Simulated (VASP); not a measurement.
Write the native input for VASP 6.6.1 that does the following.

```yaml
Task: single point
Functional: PBEsol
Potentials_or_basis: VASP PAW PBE potentials, release 64 (Ti_sv, Al)
Cutoff: 520 eV
k_mesh: 12 × 12 × 12
Occupations: gaussian, width 0.15 eV
Spin: no spin polarisation
Dipole_correction: no
Further_INCAR_settings: ALGO = Fast; EDIFF = 1e-07; NBANDS = 18
```

The structure of TiAl3 lies in POSCAR:

```
TiAl3
1.0
    3.9483448106      0.0000000000      0.0000000000
    0.0000000000      3.9483448106      0.0000000000
    0.0000000000      0.0000000000      3.9483448106
Ti Al
1 3
Direct
    0.0073112949      0.0073112949      0.0073112949
    0.5000000000      0.5000000000      0.0000000000
    0.5000000000      0.0000000000      0.5000000000
    0.0000000000      0.5000000000      0.5000000000
```

This cell differs from its parent crystal: atom 1 (Ti) moved +0.050 Å along Cartesian [1 1 1].

The input as run:

INCAR

```
SYSTEM = TiAl3
ALGO = Fast ; EDIFF = 1E-7
ENCUT = 520 ; GGA = PS
ISIF = 2 ; ISMEAR = 0
LASPH = .True. ; LCHARG = .False.
LREAL = .False. ; LWAVE = .False.
NBANDS = 18 ; NELM = 60
PREC = Accurate ; SIGMA = 0.15
```

KPOINTS

```
k-points
0
Gamma
  12 12 12
  0 0 0
```

Potentials or basis: VASP PAW PBE potentials, release 64 (Ti_sv, Al).

Launch:

```console
$ cat potpaw_PBE.64/Ti_sv/POTCAR potpaw_PBE.64/Al/POTCAR > POTCAR
$ mpirun -np 1 vasp_std > vasp.out
```

Results of the run:

| Property | Result |
| --- | --- |
| Pressure | 0.2 GPa |
| Largest force | 0.465 eV/Å |
| Band gap on the k mesh | zero (an odd number of electrons rules out a gap without spin polarisation) |

Caveat: the cell differs from its parent crystal (atom 1 (Ti) moved +0.050 Å along Cartesian [1 1 1]); the PAW data sets were made with another functional, which shifts forces and pressure a little.

It took 6.9 min on 1 thread of Intel(R) Xeon(R) Platinum 8375C CPU @ 2.90GHz (Ice Lake), with other jobs on the host, peak memory 0.32 GiB.
